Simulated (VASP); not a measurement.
# MoS2 in VASP: single point with r2SCAN

Aim: the single point of MoS2 with r2SCAN.

All numbers are computed with VASP 6.6.1; they aren't measurements. Logs are shortened: lines on timing, memory, paths and dates and some standing lists are left out, and cuts for length are marked.

## Step 1: The cell of the first run

The cell holds a slab with vacuum, 3 atoms: a = 3.141 Å, b = 3.141 Å, c = 18.000 Å, α = 90.00°, β = 90.00°, γ = 120.00°.

## Step 2: Single point, r2SCAN

Input file POSCAR:

```
MoS2
1.0
    3.1405480000      0.0000000000      0.0000000000
   -1.5702740000      2.7197940000      0.0000000000
    0.0000000000      0.0000000000     18.0000000000
Mo S
1 2
Direct
    0.3333330000      0.6666670000      0.5000000000
    0.6666670000      0.3333330000      0.5865770000
    0.6666670000      0.3333330000      0.4134230000
```

Input file INCAR.step1:

```
SYSTEM = MoS2
PREC = Accurate ; ENCUT = 440
ISMEAR = -1 ; SIGMA = 0.05
LREAL = .False. ; LASPH = .True.
NELM = 120 ; NBANDS = 20
GGA = PE ; ALGO = Normal
EDIFF = 1E-5 ; LWAVE = .True.
LCHARG = .False. ; GGA_COMPAT = .False.
NELMDL = -8
```

Input file INCAR.step2:

```
SYSTEM = MoS2
PREC = Accurate ; ENCUT = 440
EDIFF = 1E-6 ; ISMEAR = -1
SIGMA = 0.05 ; LREAL = .False.
LASPH = .True. ; NELM = 120
ALGO = Normal ; ISIF = 2
LWAVE = .False. ; LCHARG = .False.
METAGGA = R2SCAN ; LMIXTAU = .True.
NBANDS = 20 ; ISTART = 1
GGA_COMPAT = .False.
```

Input file KPOINTS:

```
regular mesh
0
Gamma
  9 9 1
  0 0 0
```

Potentials or basis: VASP PAW PBE potentials, release 64 (Mo_sv, S).

Started as:

```
$ cat potpaw_PBE.64/Mo_sv/POTCAR potpaw_PBE.64/S/POTCAR > POTCAR
$ cp INCAR.step1 INCAR
$ mpirun -np 1 vasp_std > vasp.out
$ cp INCAR.step2 INCAR
$ mpirun -np 1 vasp_std > vasp.out
```

OUTCAR:

```text
SYSTEM = MoS2
   PREC = Accurate
   ENCUT = 440
   EDIFF = 1E-6
   ISMEAR = -1
   LREAL = .False.
   LASPH = .True.
   NELM = 120
   ISIF = 2
   METAGGA = R2SCAN
   ISTART = 1

 ion  position               nearest neighbor table
   1  0.333  0.667  0.500-   2 2.39   3 2.39   2 2.39   3 2.39   2 2.39   3 2.39
   2  0.667  0.333  0.587-   1 2.39   1 2.39   1 2.39
   3  0.667  0.333  0.413-   1 2.39   1 2.39   1 2.39

  LATTYP: Found a hexagonal cell.
 ALAT       =     3.1405480000
 C/A-ratio  =     5.7314838047

  Lattice vectors:

 A1 = (   3.1405480000,   0.0000000000,   0.0000000000)
 A2 = (  -1.5702740000,   2.7197940000,   0.0000000000)
 A3 = (   0.0000000000,   0.0000000000,  18.0000000000)

Analysis of symmetry for initial positions (statically):
=====================================================================
 Subroutine PRICEL returns:
 Original cell was already a primitive cell.

 Routine SETGRP: Setting up the symmetry group for a
 hexagonal supercell.

 Subroutine GETGRP returns: Found 12 space group operations
 (whereof 12 operations were pure point group operations)
 out of a pool of 24 trial point group operations.

The static configuration has the point symmetry D_3h.

Analysis of symmetry for dynamics (positions and initial velocities):
=====================================================================
 Subroutine PRICEL returns:
 Original cell was already a primitive cell.

 Routine SETGRP: Setting up the symmetry group for a
 hexagonal supercell.

 Subroutine GETGRP returns: Found 12 space group operations
 (whereof 12 operations were pure point group operations)
 out of a pool of 24 trial point group operations.

The dynamic configuration has the point symmetry D_3h.

 Subroutine INISYM returns: Found 12 space group operations
 (whereof 12 operations are pure point group operations),
 and found     1 'primitive' translations

----------------------------------------------------------------------------------------

                                     Primitive cell

  volume of cell :     153.7496

  direct lattice vectors                    reciprocal lattice vectors
     3.140548000  0.000000000  0.000000000     0.318415767  0.183837452  0.000000000
    -1.570274000  2.719794000  0.000000000     0.000000000  0.367674905  0.000000000
     0.000000000  0.000000000 18.000000000     0.000000000  0.000000000  0.055555556

  length of vectors
     3.140548000  3.140547697 18.000000000     0.367674869  0.367674905  0.055555556

  position of ions in fractional coordinates (direct lattice)
     0.333333000  0.666667000  0.500000000
     0.666667000  0.333333000  0.586577000
     0.666667000  0.333333000  0.413423000

  ion indices of the primitive-cell ions
   primitive index   ion index
                 1           1
                 2           2
                 3           3

----------------------------------------------------------------------------------------

 KPOINTS: regular mesh

Automatic generation of k-mesh.
 Grid dimensions read from file:
 generate k-points for:    9    9    1

 Generating k-lattice:

  Cartesian coordinates                     Fractional coordinates (reciprocal lattice)
     0.035379530  0.020426384  0.000000000     0.111111111  0.000000000  0.000000000
     0.000000000  0.040852767  0.000000000     0.000000000  0.111111111  0.000000000
     0.000000000  0.000000000  0.055555556     0.000000000  0.000000000  1.000000000

  Length of vectors
     0.040852763  0.040852767  0.055555556

  Shift w.r.t. Gamma in fractional coordinates (k-lattice)
     0.000000000  0.000000000  0.000000000

 Subroutine IBZKPT returns following result:
 ===========================================

 Found     12 irreducible k-points:

 Following reciprocal coordinates:
            Coordinates               Weight
  0.000000  0.000000  0.000000      1.000000
  0.111111  0.000000  0.000000      6.000000
  0.222222 -0.000000  0.000000      6.000000
  0.333333 -0.000000  0.000000      6.000000
  0.444444 -0.000000  0.000000      6.000000
  0.111111  0.111111  0.000000      6.000000
  0.222222  0.111111  0.000000     12.000000
  0.333333  0.111111  0.000000     12.000000
  0.444444  0.111111  0.000000      6.000000
  0.222222  0.222222  0.000000      6.000000
  0.333333  0.222222  0.000000     12.000000
  0.333333  0.333333  0.000000      2.000000
   k-points           NKPTS =     12   k-points in BZ     NKDIM =     12   number of bands    NBANDS=     20
   number of dos      NEDOS =    301   number of ions     NIONS =      3
   total plane-waves  NPLWV =  72576
   dimension x,y,z NGX =    24 NGY =   24 NGZ =  126
   dimension x,y,z NGXF=    48 NGYF=   48 NGZF=  252
   ions per type =               1   2
   NGX,Y,Z   is equivalent  to a cutoff of  12.70, 12.70, 11.64 a.u.
   NGXF,Y,Z  is equivalent  to a cutoff of  25.41, 25.41, 23.27 a.u.
 SYSTEM =  MoS2
   PREC   = accura    normal or accurate (medium, high low for compatibility)
   ISTART =      1    job   : 0-new  1-cont  2-samecut
   ICHARG =      0    charge: 1-file 2-atom 10-const
   ISPIN  =      1    spin polarized calculation?
   LNONCOLLINEAR =      F non collinear calculations
   LSORBIT =      F    spin-orbit coupling
   LASPH  =      T    aspherical Exc in radial PAW
   ENCUT  =  440.0 eV  32.34 Ry    5.69 a.u.   5.37  5.37 30.79*2*pi/ulx,y,z
   NELM   =    120;   NELMIN=  2; NELMDL=  0     # of ELM steps
   EDIFF  = 0.1E-05   stopping-criterion for ELM
   LREAL  =      F    real-space projection
   EDIFFG = 0.1E-04   stopping-criterion for IOM
   NSW    =      0    number of steps for IOM
   IBRION =     -1    ionic relax: 0-MD 1-quasi-New 2-CG
   NFREE  =      0    steps in history (QN), initial steepest desc. (CG)
   ISIF   =      2    stress and relaxation
   ISYM   =      2    0-nonsym 1-usesym 2-fastsym
   POTIM  = 0.5000    time-step for ionic-motion
   TEBEG  =    0.0;   TEEND  =   0.0 temperature during run
   PSTRESS=    0.0 pullay stress
   NELECT =      26.0000    total number of electrons
   NUPDOWN=      -1.0000    fix difference up-down
   EMIN   =  10.00;   EMAX   =-10.00  energy-range for DOS
   EFERMI =   0.00;   METHOD = LEGACY
   ISMEAR =    -1;   SIGMA  =   0.05  broadening in eV -4-tet -1-fermi 0-gaus
   EFERMI_NEDOS =   21; number of points for ismear=-14 and -15
   IALGO  =     38    algorithm
   IMIX   =      4    mixing-type and parameters
     AMIX     =   0.40;   BMIX     =  1.00
     AMIX_MAG =   1.60;   BMIX_MAG =  1.00
  volume/ion in A,a.u.               =      51.25       345.85
  Fermi-wavevector in a.u.,A,eV,Ry     =   0.905304  1.710777 11.151009  0.819576
  Thomas-Fermi vector in A             =   2.028856
   LORBIT       =      0    0 simple, 1 ext, 2 COOP (PROOUT), +10 PAW based schemes
   METAGGA = R2SCAN    functional components
   LHFCALC =     F    Hartree Fock is set to
   AEXX    =    0.0000 exact exchange contribution
   IVDW    =     0    specifies the selected vdW correction
   LEPSILON=     F    determine dielectric tensor
   LRPA    =     F    only Hartree local field effects (RPA)
 non-spin polarized calculation
  energy-cutoff  :      440.00
  volume of cell :      153.75
 maximum number of plane-waves:      3277
 NGX is ok and might be reduce to    24
   NGX = 11   NGY = 11   NGZ = 61

 number of electron      26.0000004 magnetization

 Free energy of the ion-electron system (eV)
  ---------------------------------------------------
  ext. energy  EPLUGINS =         0.00000000
  ---------------------------------------------------
  free energy    TOTEN  =       -44.97970547 eV

  energy without entropy =      -44.97970547  energy(sigma->0) =      -44.97970547

 E-fermi :  -0.6838     XC(G=0):  -4.3264

 val. band max:       -1.6570298511   @ k =   0.3333   0.3333   0.0000
 cond. band min:       0.2676909997   @ k =   0.3333   0.3333   0.0000
 fundamental gap:      1.9247208508
 Fermi energy:        -0.6837818192

 k-point     1 :       0.0000    0.0000    0.0000
  band No.  band energies     occupation
      1     -64.4031      2.00000
      2     -37.8497      2.00000
      3     -37.5860      2.00000
      4     -37.5860      2.00000
      5     -16.5740      2.00000
      6     -15.1620      2.00000
[... 12 lines left out ...]
     19       4.6766      0.00000
     20       5.2180      0.00000

 k-point     2 :       0.1111    0.0000    0.0000
  band No.  band energies     occupation
      1     -64.3973      2.00000
      2     -37.8384      2.00000
      3     -37.6411      2.00000
      4     -37.5984      2.00000
      5     -16.3746      2.00000
      6     -15.0828      2.00000
[... 12 lines left out ...]
     19       4.9239      0.00000
     20       5.6305      0.00000

 k-point     3 :       0.2222   -0.0000    0.0000
  band No.  band energies     occupation
      1     -64.3826      2.00000
      2     -37.8101      2.00000
      3     -37.7789      2.00000
      4     -37.6298      2.00000
      5     -15.8325      2.00000
      6     -14.8688      2.00000
[... 12 lines left out ...]
     19       5.6287      0.00000
     20       6.3023      0.00000

 k-point     4 :       0.3333   -0.0000    0.0000
  band No.  band energies     occupation
      1     -64.3659      2.00000
      2     -37.9321      2.00000
      3     -37.7775      2.00000
      4     -37.6652      2.00000
      5     -15.1244      2.00000
      6     -14.5964      2.00000
[... 12 lines left out ...]
     19       6.5124      0.00000
     20       6.8867      0.00000

 k-point     5 :       0.4444   -0.0000    0.0000
  band No.  band energies     occupation
      1     -64.3549      2.00000
      2     -38.0304      2.00000
      3     -37.7562      2.00000
      4     -37.6882      2.00000
      5     -14.5780      2.00000
      6     -14.3967      2.00000
[... 12 lines left out ...]
     19       6.7726      0.00000
     20       7.2093      0.00000

 k-point     6 :       0.1111    0.1111    0.0000
  band No.  band energies     occupation
      1     -64.3871      2.00000
      2     -37.8187      2.00000
      3     -37.7327      2.00000
      4     -37.6252      2.00000
      5     -16.0031      2.00000
      6     -14.9354      2.00000
[... 12 lines left out ...]
     19       5.4057      0.00000
     20       6.1299      0.00000

 k-point     7 :       0.2222    0.1111    0.0000
  band No.  band energies     occupation
      1     -64.3714      2.00000
      2     -37.8667      2.00000
      3     -37.7882      2.00000
      4     -37.6700      2.00000
      5     -15.3714      2.00000
      6     -14.6863      2.00000
[... 12 lines left out ...]
     19       6.2872      0.00000
     20       6.9622      0.00000

 k-point     8 :       0.3333    0.1111    0.0000
  band No.  band energies     occupation
      1     -64.3575      2.00000
      2     -37.9819      2.00000
      3     -37.7612      2.00000
      4     -37.7097      2.00000
      5     -14.7226      2.00000
      6     -14.4368      2.00000
[... 12 lines left out ...]
     19       7.1586      0.00000
     20       7.2171      0.00000

 k-point     9 :       0.4444    0.1111    0.0000
  band No.  band energies     occupation
      1     -64.3520      2.00000
      2     -38.0268      2.00000
      3     -37.7506      2.00000
      4     -37.7253      2.00000
      5     -14.4299      2.00000
      6     -14.3279      2.00000
[... 12 lines left out ...]
     19       7.7228      0.00000
     20       7.9351      0.00000

 k-point    10 :       0.2222    0.2222    0.0000
  band No.  band energies     occupation
      1     -64.3585      2.00000
      2     -37.9405      2.00000
      3     -37.7632      2.00000
      4     -37.7410      2.00000
      5     -14.7821      2.00000
      6     -14.4478      2.00000
[... 12 lines left out ...]
     19       7.2696      0.00000
     20       7.2700      0.00000

 k-point    11 :       0.3333    0.2222    0.0000
  band No.  band energies     occupation
      1     -64.3501      2.00000
      2     -37.9760      2.00000
      3     -37.7997      2.00000
      4     -37.7469      2.00000
      5     -14.3466      2.00000
      6     -14.2677      2.00000
[... 12 lines left out ...]
     19       7.4737      0.00000
     20       8.1843      0.00000

 k-point    12 :       0.3333    0.3333    0.0000
  band No.  band energies     occupation
      1     -64.3472      2.00000
      2     -37.9309      2.00000
      3     -37.8783      2.00000
      4     -37.7413      2.00000
      5     -14.1931      2.00000
      6     -14.1914      2.00000
[... 12 lines left out ...]
     19       6.5354      0.00000
     20       8.6784      0.00000

------------------------ aborting loop because EDIFF is reached ----------------------------------------

  FORCE on cell =-STRESS in cart. coord.  units (eV):
  Direction    XX          YY          ZZ          XY          YZ          ZX
  --------------------------------------------------------------------------------------
  -------------------------------------------------------------------------------------
  Total        1.5051055      1.5051051      0.4639603      0.0000000      0.0000000     -0.0000000
  in kB       15.6842436     15.6842396      4.8347882      0.0000000      0.0000000     -0.0000000
  external PRESSURE =      12.0677571 kB  Pullay stress =       0.0000000 kB

 VOLUME and BASIS-vectors are now :
 -----------------------------------------------------------------------------
  energy-cutoff  :      440.00
  volume of cell :      153.75
      direct lattice vectors                 reciprocal lattice vectors
     3.140548000  0.000000000  0.000000000     0.318415767  0.183837452  0.000000000
    -1.570274000  2.719794000  0.000000000     0.000000000  0.367674905  0.000000000
     0.000000000  0.000000000 18.000000000     0.000000000  0.000000000  0.055555556

 POSITION                                       TOTAL-FORCE (eV/Angst)
 -----------------------------------------------------------------------------------
     -0.00000      1.81320      9.00000         0.000000     -0.000000      0.000000
      1.57028      0.90660     10.55839        -0.000000      0.000000      0.167940
      1.57028      0.90660      7.44161        -0.000000      0.000000     -0.167940
 -----------------------------------------------------------------------------------
    total drift:                                0.001326     -0.000769      0.000000

  FREE ENERGIE OF THE ION-ELECTRON SYSTEM (eV)
  ---------------------------------------------------
  free  energy   TOTEN  =       -44.9797054659 eV

  energy  without entropy=      -44.9797054654  energy(sigma->0) =      -44.97970547
```

It took 2.5 min on 1 thread of Intel Xeon 8481C, shared host; peak memory 0.28 GiB.

Results:

* Free energy: -44.9797 eV
* Largest force: 0.168 eV/Å
* Band gap on the k mesh: 1.92 eV

Forces on the atoms (eV/Å):
```
Mo   0.000  0.000  0.000
S    0.000  0.000  0.168
S    0.000  0.000 -0.168
```

Caveat: there is no dipole correction, which matters where the two faces differ; the PAW data sets were made with another functional, which shifts forces and pressure a little.
